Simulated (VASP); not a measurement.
# InAs3 (Fm-3m) in VASP: notebook

InAs3 is run at these levels: PBE; tasks: single point, relaxation of cell and atoms.

All numbers are computed with VASP 6.6.1; they aren't measurements. Logs are shortened: lines on timing, memory, paths and dates and some standing lists are left out, and cuts for length are marked.

## Step 1: The cell of the first run

The structure is cubic, space group Fm-3m (No. 225). Conventional cell: a = 6.933 Å, b = 6.933 Å, c = 6.933 Å, α = 90.00°, β = 90.00°, γ = 90.00°. In (site symmetry m-3m) has 14 As at 3.00 to 3.47 Å within 4.0 Å. As (site symmetry m-3m) has 8 As at 3.00 Å and 6 In at 3.47 Å within 4.0 Å. Within 4.0 Å of As (site symmetry -43m) lie 4 In at 3.00 Å and 10 As at 3.00 to 3.47 Å.

## Step 2: Single point, PBE

INCAR

```
ALGO     = Normal         # electronic algorithm
EDIFF    = 1E-6           # SCF threshold, eV
ENCUT    = 500            # plane-wave cutoff, eV
GGA      = PE             # functional
GGA_COMPAT= F            
ISIF     = 2              # what is computed and relaxed
ISMEAR   = 0              # smearing method
LASPH    = T              # aspherical terms in the spheres
LCHARG   = F              # write CHGCAR
LREAL    = F              # projectors in reciprocal space
LWAVE    = F              # write WAVECAR
NBANDS   = 22             # bands
NELM     = 120            # most SCF steps
PREC     = Accurate       # precision mode
SIGMA    = 0.1            # smearing width, eV
```

KPOINTS

```
k-points
0
Gamma
  12 12 12
```

POSCAR

```
InAs3
1.0
    0.0000000000      3.4664310694      3.4664310694
    3.4664310694      0.0000000000      3.4664310694
    3.4664310694      3.4664310694      0.0000000000
In As
1 3
Direct
    0.0000000000      0.0000000000      0.0000000000
    0.5000000000      0.5000000000      0.5000000000
    0.2500000000      0.2500000000      0.2500000000
    0.7500000000      0.7500000000      0.7500000000
```

Potentials or basis: VASP PAW PBE potentials, release 64 (In_d, As).

Started as:

```bash
cat potpaw_PBE.64/In_d/POTCAR potpaw_PBE.64/As/POTCAR > POTCAR
mpirun -np 1 vasp_std > vasp.out
```

OUTCAR:

```text
EDIFF = 1E-6
   ENCUT = 500
   GGA = PE
   ISIF = 2
   ISMEAR = 0
   LASPH = T
   LREAL = F
   NELM = 120
   PREC = Accurate

 ion  position               nearest neighbor table
   1  0.000  0.000  0.000-   4 3.00   4 3.00   4 3.00   3 3.00   4 3.00   3 3.00   3 3.00   3 3.00
                             2 3.47   2 3.47   2 3.47   2 3.47   2 3.47   2 3.47
   2  0.500  0.500  0.500-   1 3.47   1 3.47   1 3.47   1 3.47   1 3.47   1 3.47
   3  0.250  0.250  0.250-   1 3.00   1 3.00   1 3.00   1 3.00
   4  0.750  0.750  0.750-   1 3.00   1 3.00   1 3.00   1 3.00

  LATTYP: Found a face centered cubic cell.
 ALAT       =     6.9328621388

  Lattice vectors:

 A1 = (   0.0000000000,   3.4664310694,   3.4664310694)
 A2 = (   3.4664310694,   0.0000000000,   3.4664310694)
 A3 = (   3.4664310694,   3.4664310694,   0.0000000000)

Analysis of symmetry for initial positions (statically):
=====================================================================
 Subroutine PRICEL returns:
 Original cell was already a primitive cell.

 Routine SETGRP: Setting up the symmetry group for a
 face centered cubic supercell.

 Subroutine GETGRP returns: Found 48 space group operations
 (whereof 48 operations were pure point group operations)
 out of a pool of 48 trial point group operations.

The static configuration has the point symmetry O_h .

Analysis of symmetry for dynamics (positions and initial velocities):
=====================================================================
 Subroutine PRICEL returns:
 Original cell was already a primitive cell.

 Routine SETGRP: Setting up the symmetry group for a
 face centered cubic supercell.

 Subroutine GETGRP returns: Found 48 space group operations
 (whereof 48 operations were pure point group operations)
 out of a pool of 48 trial point group operations.

The dynamic configuration has the point symmetry O_h .

 Subroutine INISYM returns: Found 48 space group operations
 (whereof 48 operations are pure point group operations),
 and found     1 'primitive' translations

----------------------------------------------------------------------------------------

                                     Primitive cell

  volume of cell :      83.3063

  direct lattice vectors                    reciprocal lattice vectors
     0.000000000  3.466431069  3.466431069    -0.144240572  0.144240572  0.144240572
     3.466431069  0.000000000  3.466431069     0.144240572 -0.144240572  0.144240572
     3.466431069  3.466431069  0.000000000     0.144240572  0.144240572 -0.144240572

  length of vectors
     4.902273831  4.902273831  4.902273831     0.249831999  0.249831999  0.249831999

  position of ions in fractional coordinates (direct lattice)
     0.000000000  0.000000000  0.000000000
     0.500000000  0.500000000  0.500000000
     0.250000000  0.250000000  0.250000000
     0.750000000  0.750000000  0.750000000

  ion indices of the primitive-cell ions
   primitive index   ion index
                 1           1
                 2           2
                 3           3
                 4           4

----------------------------------------------------------------------------------------

 KPOINTS: k-points

Automatic generation of k-mesh.
 Grid dimensions read from file:
 generate k-points for:   12   12   12

 Generating k-lattice:

  Cartesian coordinates                     Fractional coordinates (reciprocal lattice)
    -0.012020048  0.012020048  0.012020048     0.083333333  0.000000000  0.000000000
     0.012020048 -0.012020048  0.012020048     0.000000000  0.083333333  0.000000000
     0.012020048  0.012020048 -0.012020048     0.000000000  0.000000000  0.083333333

  Length of vectors
     0.020819333  0.020819333  0.020819333

  Shift w.r.t. Gamma in fractional coordinates (k-lattice)
     0.000000000  0.000000000  0.000000000

 Subroutine IBZKPT returns following result:
 ===========================================

 Found     72 irreducible k-points:

 Following reciprocal coordinates:
            Coordinates               Weight
  0.000000  0.000000  0.000000      1.000000
  0.083333  0.000000  0.000000      8.000000
  0.166667  0.000000  0.000000      8.000000
  0.250000  0.000000  0.000000      8.000000
  0.333333  0.000000  0.000000      8.000000
  0.416667  0.000000  0.000000      8.000000
[... 16 lines left out ...]
  0.500000  0.166667  0.000000     24.000000
 -0.416667  0.166667  0.000000     24.000000
 [... further k-points ...]
   k-points           NKPTS =     72   k-points in BZ     NKDIM =     72   number of bands    NBANDS=     22
   number of dos      NEDOS =    301   number of ions     NIONS =      4
   total plane-waves  NPLWV =  46656
   dimension x,y,z NGX =    36 NGY =   36 NGZ =   36
   dimension x,y,z NGXF=    72 NGYF=   72 NGZF=   72
   ions per type =               1   3
   NGX,Y,Z   is equivalent  to a cutoff of  12.21, 12.21, 12.21 a.u.
   NGXF,Y,Z  is equivalent  to a cutoff of  24.42, 24.42, 24.42 a.u.
 SYSTEM =  unknown system
   PREC   = accura    normal or accurate (medium, high low for compatibility)
   ISTART =      0    job   : 0-new  1-cont  2-samecut
   ICHARG =      2    charge: 1-file 2-atom 10-const
   ISPIN  =      1    spin polarized calculation?
   LNONCOLLINEAR =      F non collinear calculations
   LSORBIT =      F    spin-orbit coupling
   LASPH  =      T    aspherical Exc in radial PAW
   ENCUT  =  500.0 eV  36.75 Ry    6.06 a.u.   8.94  8.94  8.94*2*pi/ulx,y,z
   NELM   =    120;   NELMIN=  2; NELMDL= -5     # of ELM steps
   EDIFF  = 0.1E-05   stopping-criterion for ELM
   LREAL  =      F    real-space projection
   EDIFFG = 0.1E-04   stopping-criterion for IOM
   NSW    =      0    number of steps for IOM
   IBRION =     -1    ionic relax: 0-MD 1-quasi-New 2-CG
   NFREE  =      0    steps in history (QN), initial steepest desc. (CG)
   ISIF   =      2    stress and relaxation
   ISYM   =      2    0-nonsym 1-usesym 2-fastsym
   POTIM  = 0.5000    time-step for ionic-motion
   TEBEG  =    0.0;   TEEND  =   0.0 temperature during run
   PSTRESS=    0.0 pullay stress
   NELECT =      28.0000    total number of electrons
   NUPDOWN=      -1.0000    fix difference up-down
   EMIN   =  10.00;   EMAX   =-10.00  energy-range for DOS
   EFERMI =   0.00;   METHOD = LEGACY
   ISMEAR =     0;   SIGMA  =   0.10  broadening in eV -4-tet -1-fermi 0-gaus
   EFERMI_NEDOS =   21; number of points for ismear=-14 and -15
   IALGO  =     38    algorithm
   IMIX   =      4    mixing-type and parameters
     AMIX     =   0.40;   BMIX     =  1.00
     AMIX_MAG =   1.60;   BMIX_MAG =  1.00
  volume/ion in A,a.u.               =      20.83       140.54
  Fermi-wavevector in a.u.,A,eV,Ry     =   1.138243  2.150967 17.627665  1.295597
  Thomas-Fermi vector in A             =   2.274947
   LORBIT       =      0    0 simple, 1 ext, 2 COOP (PROOUT), +10 PAW based schemes
   GGA     = PE    functional components
   LHFCALC =     F    Hartree Fock is set to
   AEXX    =    0.0000 exact exchange contribution
   IVDW    =     0    specifies the selected vdW correction
   LEPSILON=     F    determine dielectric tensor
   LRPA    =     F    only Hartree local field effects (RPA)
 non-spin polarized calculation
 Gauss-broadening in eV      SIGMA  =   0.10
  energy-cutoff  :      500.00
  volume of cell :       83.31
 maximum number of plane-waves:      2148
   NGX = 17   NGY = 17   NGZ = 17

 number of electron      28.0000004 magnetization

 Free energy of the ion-electron system (eV)
  ---------------------------------------------------
  ext. energy  EPLUGINS =         0.00000000
  ---------------------------------------------------
  free energy    TOTEN  =       -15.22524533 eV

  energy without entropy =      -15.21561232  energy(sigma->0) =      -15.22042883

 E-fermi :   6.6028     XC(G=0): -10.6219

 val. band max:        6.5991483072   @ k =   0.5000   0.2500   0.0000
 cond. band min:       6.6189037415   @ k =   0.4167   0.3333   0.0000
 fundamental gap:      0.0197554342
 Fermi energy:         6.6027854918

 k-point     1 :       0.0000    0.0000    0.0000
  band No.  band energies     occupation
      1      -7.8492      2.00000
      2      -7.8492      2.00000
      3      -7.8492      2.00000
      4      -7.7910      2.00000
      5      -7.7910      2.00000
      6      -7.2288      2.00000
[... 14 lines left out ...]
     21      14.0200      0.00000
     22      14.0200      0.00000

 k-point     2 :       0.0833    0.0000    0.0000
  band No.  band energies     occupation
      1      -7.8526      2.00000
      2      -7.8481      2.00000
      3      -7.8481      2.00000
      4      -7.7913      2.00000
      5      -7.7913      2.00000
      6      -7.1714      2.00000
[... 14 lines left out ...]
     21      13.5259      0.00000
     22      13.9311      0.00000

 k-point     3 :       0.1667    0.0000    0.0000
  band No.  band energies     occupation
      1      -7.8632      2.00000
      2      -7.8453      2.00000
      3      -7.8453      2.00000
      4      -7.7921      2.00000
      5      -7.7921      2.00000
      6      -6.9989      2.00000
[... 14 lines left out ...]
     21      12.4385      0.00000
     22      13.6497      0.00000
[... 476 lines left out ...]
 k-point    23 :       0.5000    0.1667    0.0000
  band No.  band energies     occupation
      1      -7.9023      2.00000
      2      -7.8481      2.00000
      3      -7.8314      2.00000
      4      -7.8058      2.00000
      5      -7.7902      2.00000
      6      -5.5545      2.00000
[... 14 lines left out ...]
     21      13.3630      0.00000
     22      14.9583      0.00000

 k-point    24 :      -0.4167    0.1667    0.0000
  band No.  band energies     occupation
      1      -7.9009      2.00000
      2      -7.8507      2.00000
      3      -7.8318      2.00000
      4      -7.8032      2.00000
      5      -7.7925      2.00000
      6      -5.4488      2.00000
[... 14 lines left out ...]
     21      13.2436      0.00000
     22      15.9882      0.00000

 [... further k-points ...]

------------------------ aborting loop because EDIFF is reached ----------------------------------------

  FORCE on cell =-STRESS in cart. coord.  units (eV):
  Direction    XX          YY          ZZ          XY          YZ          ZX
  --------------------------------------------------------------------------------------
  -------------------------------------------------------------------------------------
  Total        0.0108577      0.0108577      0.0108577      0.0000000      0.0000000      0.0000000
  in kB        0.2088201      0.2088201      0.2088201      0.0000000      0.0000000      0.0000000
  external PRESSURE =       0.2088201 kB  Pullay stress =       0.0000000 kB

 VOLUME and BASIS-vectors are now :
 -----------------------------------------------------------------------------
  energy-cutoff  :      500.00
  volume of cell :       83.31
      direct lattice vectors                 reciprocal lattice vectors
     0.000000000  3.466431069  3.466431069    -0.144240572  0.144240572  0.144240572
     3.466431069  0.000000000  3.466431069     0.144240572 -0.144240572  0.144240572
     3.466431069  3.466431069  0.000000000     0.144240572  0.144240572 -0.144240572

 POSITION                                       TOTAL-FORCE (eV/Angst)
 -----------------------------------------------------------------------------------
      0.00000      0.00000      0.00000         0.000000     -0.000000      0.000000
      3.46643      3.46643      3.46643         0.000000     -0.000000      0.000000
      1.73322      1.73322      1.73322         0.000000      0.000000     -0.000000
      5.19965      5.19965      5.19965        -0.000000     -0.000000     -0.000000
 -----------------------------------------------------------------------------------
    total drift:                               -0.000000      0.000000      0.000000

  FREE ENERGIE OF THE ION-ELECTRON SYSTEM (eV)
  ---------------------------------------------------
  free  energy   TOTEN  =       -15.2252453325 eV

  energy  without entropy=      -15.2156123184  energy(sigma->0) =      -15.22042883
```

Run time: 80 s. Hardware: 1 thread of Intel Xeon Platinum 8259CL at 2.50GHz (Skylake/Cascade Lake), shared host; peak memory 0.27 GiB.

What came out:

```
Free energy            : -15.2252 eV
Pressure               : 0.0 GPa
Band gap on the k mesh : zero (bands 14 and 15 overlap by 3.03 eV)
```

Caveat: spin-orbit coupling is left out, which moves the levels of the heavy elements.

## Step 3: Relaxation of cell and atoms, PBE

This run uses another cell than the first one, of 20.52 Å³/atom.

INCAR

```
SYSTEM = InAs3
PREC = Accurate ; ENCUT = 500
EDIFF = 1E-7 ; ISMEAR = 0
SIGMA = 0.1 ; LREAL = .FALSE.
LASPH = .TRUE. ; NELM = 120
ALGO = Normal ; ISIF = 3
LWAVE = .FALSE. ; LCHARG = .FALSE.
GGA = PE ; IBRION = 2
NSW = 100 ; EDIFFG = -0.01
GGA_COMPAT = .FALSE. ; NELMIN = 4
```

KPOINTS

```
regular mesh
0
G
  12 12 12
  0 0 0
```

POSCAR

```
InAs3
1.0
    0.0000000000      3.4491891562      3.4491891562
    3.4491891562      0.0000000000      3.4491891562
    3.4491891562      3.4491891562      0.0000000000
In As
1 3
Direct
    0.0000000000      0.0000000000      0.0000000000
    0.5000000000      0.5000000000      0.5000000000
    0.2500000000      0.2500000000      0.2500000000
    0.7500000000      0.7500000000      0.7500000000
```

Potentials or basis: VASP PAW PBE potentials, release 64 (In_d, As).

Started as:

```bash
cat potpaw_PBE.64/In_d/POTCAR potpaw_PBE.64/As/POTCAR > POTCAR
mpirun -np 1 vasp_std > vasp.out
```

Run time: 3 min. Hardware: 1 thread of Intel Xeon Platinum 8259CL at 2.50GHz (Skylake/Cascade Lake), shared host; peak memory 0.27 GiB.

The run converged. Its results:

```
Free energy                           : -15.2251 eV
Relaxed volume                        : 20.83 Å³/atom
Relaxed cell                          : a = 4.903 Å, b = 4.903 Å, c = 4.903 Å, α = 60.00°, β = 60.00°, γ = 60.00°
Space group after relaxing (to 0.1 Å) : Fm-3m (No. 225)
Energy gained by relaxing             : 1.1 meV/atom
Ionic steps                           : 3
Pressure after relaxing               : 0.0 GPa
```

The path:
```tsv
step	energy change (eV)	largest force (eV/Å)	pressure (GPa)	volume (Å³)
1	0.0000	0.0000	1.11	82.07
2	-0.0038	0.0000	-0.36	83.77
3	-0.0043	0.0000	0.00	83.34
```

Final structure:
```
In As
1.0
     0.00000    3.46683    3.46683
     3.46683    0.00000    3.46683
     3.46683    3.46683    0.00000
In As
1 3
Direct
  0.00000 0.00000 0.00000
  0.50000 0.50000 0.50000
  0.25000 0.25000 0.25000
  0.75000 0.75000 0.75000
```

Levels at points of the mesh, in eV from the Fermi level:
```tsv
k point	band 12	band 13	band 14	band 15	band 16	band 17
(0.00, 0.00, 0.00)	-2.53	-2.53	-2.53	-1.49	-0.55	-0.55
(0.50, 0.00, 0.00)	-2.80	-2.80	-0.50	0.45	2.10	2.10
(0.50, 0.50, 0.00)	0.07	0.91	0.91	1.66	1.84	2.01
```

Caveat: the highest band is partly filled, so the run has too few bands; spin-orbit coupling is left out, which moves the levels of the heavy elements.
